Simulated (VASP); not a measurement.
# W2SeS3 (an interface model) in VASP: single point with PBEsol+D3(BJ)

Aim: the single point of W2SeS3 (an interface model) with PBEsol+D3(BJ).

All numbers are computed with VASP 6.6.1; they aren't measurements. Logs are shortened: lines on timing, memory, paths and dates and some standing lists are left out, and cuts for length are marked.

**1. The cell of the first run**

The cell holds layers of an interface, 6 atoms: a = 3.153 Å, b = 3.153 Å, c = 24.540 Å, α = 90.00°, β = 90.00°, γ = 120.00°.

**2. Single point, PBEsol+D3(BJ)**

Contents of INCAR:

```
PREC = Accurate
ENCUT = 400
EDIFF = 1E-6
ISMEAR = 0
SIGMA = 0.04
LREAL = F
LASPH = T
NELM = 120
ALGO = Normal
ISIF = 2
LWAVE = F
LCHARG = F
LDIPOL = T
IDIPOL = 3
DIPOL = 0.5 0.5 0.499
GGA = PS
IVDW = 12
NBANDS = 35
GGA_COMPAT = F
NELMDL = -8
```

Contents of KPOINTS:

```
Automatic mesh
0
Gamma
  12 12 1
```

Contents of POSCAR:

```
W2SeS3
1.0
    3.1525916667      0.0000000000      0.0000000000
   -1.5762958334      2.7302244712      0.0000000000
    0.0000000000      0.0000000000     24.5400000000
S W Se
3 2 1
Direct
    0.6666666667      0.3333333333      0.3157531882
    0.6666666667      0.3333333333      0.4428927937
    0.3333333333      0.6666666667      0.5530774452
    0.3333333333      0.6666666667      0.3793482037
    0.0000000000      0.0000000000      0.6160856754
    0.3333333333      0.6666666667      0.6863227265
```

Potentials or basis: VASP PAW PBE potentials, release 64 (S, W_sv, Se).

Run with:

```sh
cat potpaw_PBE.64/S/POTCAR potpaw_PBE.64/W_sv/POTCAR potpaw_PBE.64/Se/POTCAR > POTCAR
mpirun -np 1 vasp_std > vasp.out
```

OUTCAR:

```text
PREC = Accurate
   ENCUT = 400
   EDIFF = 1E-6
   ISMEAR = 0
   LREAL = F
   LASPH = T
   NELM = 120
   ISIF = 2
   GGA = PS
   IVDW = 12
   NELMDL = -8
 IVDW          = 12

 ion  position               nearest neighbor table
   1  0.667  0.333  0.316-   4 2.40   4 2.40   4 2.40
   2  0.667  0.333  0.443-   4 2.40   4 2.40   4 2.40
   3  0.333  0.667  0.553-   5 2.39   5 2.39   5 2.39
   4  0.333  0.667  0.379-   2 2.40   2 2.40   2 2.40   1 2.40   1 2.40   1 2.40
   5  0.000  0.000  0.616-   3 2.39   3 2.39   3 2.39   6 2.51   6 2.51   6 2.51
   6  0.333  0.667  0.686-   5 2.51   5 2.51   5 2.51

  LATTYP: Found a hexagonal cell.
 ALAT       =     3.1525916667
 C/A-ratio  =     7.7840718350

  Lattice vectors:

 A1 = (   3.1525916667,   0.0000000000,   0.0000000000)
 A2 = (  -1.5762958334,   2.7302244712,   0.0000000000)
 A3 = (   0.0000000000,   0.0000000000,  24.5400000000)

Analysis of symmetry for initial positions (statically):
=====================================================================
 Subroutine PRICEL returns:
 Original cell was already a primitive cell.

 Routine SETGRP: Setting up the symmetry group for a
 hexagonal supercell.

 Subroutine GETGRP returns: Found  6 space group operations
 (whereof  6 operations were pure point group operations)
 out of a pool of 24 trial point group operations.

The static configuration has the point symmetry C_3v.

Analysis of symmetry for dynamics (positions and initial velocities):
=====================================================================
 Subroutine PRICEL returns:
 Original cell was already a primitive cell.

 Routine SETGRP: Setting up the symmetry group for a
 hexagonal supercell.

 Subroutine GETGRP returns: Found  6 space group operations
 (whereof  6 operations were pure point group operations)
 out of a pool of 24 trial point group operations.

The dynamic configuration has the point symmetry C_3v.

 Subroutine INISYM returns: Found  6 space group operations
 (whereof  6 operations are pure point group operations),
 and found     1 'primitive' translations

----------------------------------------------------------------------------------------

                                     Primitive cell

  volume of cell :     211.2227

  direct lattice vectors                    reciprocal lattice vectors
     3.152591667  0.000000000  0.000000000     0.317199341  0.183135125  0.000000000
    -1.576295833  2.730224471  0.000000000     0.000000000  0.366270250  0.000000000
     0.000000000  0.000000000 24.540000000     0.000000000  0.000000000  0.040749796

  length of vectors
     3.152591667  3.152591667 24.540000000     0.366270250  0.366270250  0.040749796

  position of ions in fractional coordinates (direct lattice)
     0.666666667  0.333333333  0.315753188
     0.666666667  0.333333333  0.442892794
     0.333333333  0.666666667  0.553077445
     0.333333333  0.666666667  0.379348204
     0.000000000  0.000000000  0.616085675
     0.333333333  0.666666667  0.686322727

  ion indices of the primitive-cell ions
   primitive index   ion index
                 1           1
                 2           2
                 3           3
                 4           4
                 5           5
                 6           6

----------------------------------------------------------------------------------------

 KPOINTS: Automatic mesh

Automatic generation of k-mesh.
 Grid dimensions read from file:
 generate k-points for:   12   12    1

 Generating k-lattice:

  Cartesian coordinates                     Fractional coordinates (reciprocal lattice)
     0.026433278  0.015261260  0.000000000     0.083333333  0.000000000  0.000000000
     0.000000000  0.030522521  0.000000000     0.000000000  0.083333333  0.000000000
     0.000000000  0.000000000  0.040749796     0.000000000  0.000000000  1.000000000

  Length of vectors
     0.030522521  0.030522521  0.040749796

  Shift w.r.t. Gamma in fractional coordinates (k-lattice)
     0.000000000  0.000000000  0.000000000

 Subroutine IBZKPT returns following result:
 ===========================================

 Found     19 irreducible k-points:

 Following reciprocal coordinates:
            Coordinates               Weight
  0.000000  0.000000  0.000000      1.000000
  0.083333  0.000000  0.000000      6.000000
  0.166667  0.000000  0.000000      6.000000
  0.250000  0.000000  0.000000      6.000000
  0.333333  0.000000  0.000000      6.000000
  0.416667  0.000000  0.000000      6.000000
[... 11 lines left out ...]
  0.333333  0.250000  0.000000     12.000000
  0.333333  0.333333  0.000000      2.000000
   k-points           NKPTS =     19   k-points in BZ     NKDIM =     19   number of bands    NBANDS=     35
   number of dos      NEDOS =    301   number of ions     NIONS =      6
   total plane-waves  NPLWV =  92160
   dimension x,y,z NGX =    24 NGY =   24 NGZ =  160
   dimension x,y,z NGXF=    48 NGYF=   48 NGZF=  320
   ions per type =               3   2   1
   NGX,Y,Z   is equivalent  to a cutoff of  12.66, 12.66, 10.84 a.u.
   NGXF,Y,Z  is equivalent  to a cutoff of  25.31, 25.31, 21.68 a.u.
 SYSTEM =  unknown system
   PREC   = accura    normal or accurate (medium, high low for compatibility)
   ISTART =      0    job   : 0-new  1-cont  2-samecut
   ICHARG =      2    charge: 1-file 2-atom 10-const
   ISPIN  =      1    spin polarized calculation?
   LNONCOLLINEAR =      F non collinear calculations
   LSORBIT =      F    spin-orbit coupling
   LASPH  =      T    aspherical Exc in radial PAW
   ENCUT  =  400.0 eV  29.40 Ry    5.42 a.u.   5.14  5.14 40.02*2*pi/ulx,y,z
   NELM   =    120;   NELMIN=  2; NELMDL= -8     # of ELM steps
   EDIFF  = 0.1E-05   stopping-criterion for ELM
   LREAL  =      F    real-space projection
   EDIFFG = 0.1E-04   stopping-criterion for IOM
   NSW    =      0    number of steps for IOM
   IBRION =     -1    ionic relax: 0-MD 1-quasi-New 2-CG
   NFREE  =      0    steps in history (QN), initial steepest desc. (CG)
   ISIF   =      2    stress and relaxation
   ISYM   =      2    0-nonsym 1-usesym 2-fastsym
   POTIM  = 0.5000    time-step for ionic-motion
   TEBEG  =    0.0;   TEEND  =   0.0 temperature during run
   PSTRESS=    0.0 pullay stress
   NELECT =      52.0000    total number of electrons
   NUPDOWN=      -1.0000    fix difference up-down
   EMIN   =  10.00;   EMAX   =-10.00  energy-range for DOS
   EFERMI =   0.00;   METHOD = LEGACY
   ISMEAR =     0;   SIGMA  =   0.04  broadening in eV -4-tet -1-fermi 0-gaus
   EFERMI_NEDOS =   21; number of points for ismear=-14 and -15
   IALGO  =     38    algorithm
   IMIX   =      4    mixing-type and parameters
     AMIX     =   0.40;   BMIX     =  1.00
     AMIX_MAG =   1.60;   BMIX_MAG =  1.00
  volume/ion in A,a.u.               =      35.20       237.57
  Fermi-wavevector in a.u.,A,eV,Ry     =   1.026036  1.938926 14.323518  1.052749
  Thomas-Fermi vector in A             =   2.159907
   LORBIT       =      0    0 simple, 1 ext, 2 COOP (PROOUT), +10 PAW based schemes
   GGA     = PS    functional components
   LHFCALC =     F    Hartree Fock is set to
   AEXX    =    0.0000 exact exchange contribution
   IVDW    =    12    specifies the selected vdW correction
   LEPSILON=     F    determine dielectric tensor
   LRPA    =     F    only Hartree local field effects (RPA)
 non-spin polarized calculation
 Gauss-broadening in eV      SIGMA  =   0.04
  energy-cutoff  :      400.00
  volume of cell :      211.22
 maximum number of plane-waves:      3862
 NGX is ok and might be reduce to    24
   NGX = 11   NGY = 11   NGZ = 81

 dipolmoment           0.000000      0.000000      0.000031 electrons x Angstroem

 number of electron      51.9999995 magnetization

 dipolmoment           0.000000      0.000000     -0.026998 electrons x Angstroem

 Free energy of the ion-electron system (eV)
  ---------------------------------------------------
  ext. energy  EPLUGINS =         0.00000000
  ---------------------------------------------------
  free energy    TOTEN  =       -49.40984018 eV

  energy without entropy =      -49.40984018  energy(sigma->0) =      -49.40984018

 E-fermi :   1.8188     XC(G=0):  -6.0292

 val. band max:        1.4897774221   @ k =   0.0000   0.0000   0.0000
 cond. band min:       2.5085487505   @ k =   0.1667   0.1667   0.0000
 fundamental gap:      1.0187713283
 Fermi energy:         1.8188091420

 k-point     1 :       0.0000    0.0000    0.0000
  band No.  band energies     occupation
      1     -73.1534      2.00000
      2     -72.9602      2.00000
      3     -37.4295      2.00000
      4     -37.2826      2.00000
      5     -37.2431      2.00000
      6     -37.2431      2.00000
[... 27 lines left out ...]
     34       4.3173      0.00000
     35       5.4295      0.00000

 k-point     2 :       0.0833    0.0000    0.0000
  band No.  band energies     occupation
      1     -73.1521      2.00000
      2     -72.9589      2.00000
      3     -37.4249      2.00000
      4     -37.2779      2.00000
      5     -37.2688      2.00000
      6     -37.2491      2.00000
[... 27 lines left out ...]
     34       4.3479      0.00000
     35       5.6422      0.00000

 k-point     3 :       0.1667    0.0000    0.0000
  band No.  band energies     occupation
      1     -73.1485      2.00000
      2     -72.9553      2.00000
      3     -37.4121      2.00000
      4     -37.3384      2.00000
      5     -37.2652      2.00000
      6     -37.2649      2.00000
[... 27 lines left out ...]
     34       4.7684      0.00000
     35       6.0856      0.00000
[... 533 lines left out ...]
 k-point    18 :       0.3333    0.2500    0.0000
  band No.  band energies     occupation
      1     -73.1321      2.00000
      2     -72.9389      2.00000
      3     -37.5514      2.00000
      4     -37.4393      2.00000
      5     -37.3533      2.00000
      6     -37.3483      2.00000
[... 27 lines left out ...]
     34       6.3212      0.00000
     35       6.8684      0.00000

 k-point    19 :       0.3333    0.3333    0.0000
  band No.  band energies     occupation
      1     -73.1315      2.00000
      2     -72.9383      2.00000
      3     -37.5220      2.00000
      4     -37.4843      2.00000
      5     -37.3510      2.00000
      6     -37.3184      2.00000
[... 27 lines left out ...]
     34       6.4844      0.00000
     35       6.8210      0.00000

------------------------ aborting loop because EDIFF is reached ----------------------------------------

 vacuum level on the upper side and lower side of the slab       (xc-potential included)        -0.283         0.228

 Edisp (eV)   -2.05545

 E8    (eV) :    -1.3717

  FORCE on cell =-STRESS in cart. coord.  units (eV):
  Direction    XX          YY          ZZ          XY          YZ          ZX
  --------------------------------------------------------------------------------------
  -------------------------------------------------------------------------------------
  Total      -0.02400    -0.02400     0.15741     0.00000     0.00000     0.00000
  in kB      -0.18208    -0.18208     1.19398     0.00000     0.00000     0.00000
  external pressure =        0.28 kB  Pullay stress =        0.00 kB

 VOLUME and BASIS-vectors are now :
 -----------------------------------------------------------------------------
  energy-cutoff  :      400.00
  volume of cell :      211.22
      direct lattice vectors                 reciprocal lattice vectors
     3.152591667  0.000000000  0.000000000     0.317199341  0.183135125  0.000000000
    -1.576295833  2.730224471  0.000000000     0.000000000  0.366270250  0.000000000
     0.000000000  0.000000000 24.540000000     0.000000000  0.000000000  0.040749796

 POSITION                                       TOTAL-FORCE (eV/Angst)
 -----------------------------------------------------------------------------------
      1.57630      0.91007      7.74858        -0.000000     -0.000000     -0.020996
      1.57630      0.91007     10.86859        -0.000000      0.000000      0.013759
     -0.00000      1.82015     13.57252        -0.000000      0.000000     -0.016493
     -0.00000      1.82015      9.30920         0.000000     -0.000000      0.001207
      0.00000      0.00000     15.11874         0.000000     -0.000000     -0.045540
     -0.00000      1.82015     16.84236         0.000000     -0.000000      0.068063
 -----------------------------------------------------------------------------------
    total drift:                                0.000000     -0.000000     -0.000430

  FREE ENERGIE OF THE ION-ELECTRON SYSTEM (eV)
  ---------------------------------------------------
  free  energy   TOTEN  =       -51.4652922627 eV

  energy  without entropy=      -51.4652922627  energy(sigma->0) =      -51.46529226

 vacuum level on the upper side and lower side of the slab         5.899         6.462
```

It took 3.2 min on 1 thread of Intel Xeon 8481C, shared host; peak memory 0.35 GiB.

Results:

```
Free energy                : -51.4653 eV
Largest force              : 0.068 eV/Å
Band gap on the k mesh     : 1.02 eV (least direct gap 1.78 eV)
Dispersion energy per atom : -0.343 eV
```

Forces in eV/Å, atoms in the order of the input:
```
S    0.000  0.000 -0.021
S    0.000  0.000  0.014
S    0.000  0.000 -0.016
W    0.000  0.000  0.001
W    0.000  0.000 -0.046
Se   0.000  0.000  0.068
```

Caveat: the PAW data sets were made with another functional, which shifts forces and pressure a little; spin-orbit coupling is left out, which moves the levels of the heavy elements.
